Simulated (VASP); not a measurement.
Si15H2C16 (a cell with a defect), 33 atoms in the cell. The cell holds a defect, 33 atoms: a = 6.188 Å, b = 6.188 Å, c = 10.129 Å, α = 90.00°, β = 90.00°, γ = 120.00°. 

| Item | Value |
| --- | --- |
| Program | VASP 6.6.1 |
| Task | single point |
| Functional | PBE |
| Potentials or basis | VASP PAW PBE potentials, release 64 (Si, C, H) |
| Cutoff | 520 eV |
| k mesh | 1 × 1 × 1 |
| Occupations | fermi-dirac, width 0.01 eV |
| Spin | no spin polarisation |
| Dipole correction | no |
| Charge | 2 |
| Further INCAR settings | LREAL = Auto; ALGO = Normal; EDIFF = 1e-06; NBANDS = 85; NELECT = 124.0 |

Potentials or basis: VASP PAW PBE potentials, release 64 (Si, C, H).

The run is started by

```console
$ cat potpaw_PBE.64/Si/POTCAR potpaw_PBE.64/C/POTCAR potpaw_PBE.64/H/POTCAR > POTCAR
$ mpirun -np 1 vasp_gam > vasp.out
```

Hardware: 1 thread of Intel(R) Xeon(R) Processor (Emerald Rapids) (shared host).

**Question.** How long does it take, and how much memory?

**Answer.** Run time: 2.4 min on 1 thread of Intel(R) Xeon(R) Processor (Emerald Rapids) (shared host), peak memory 0.4 GiB. Counts: scf iterations 18, k points 1.
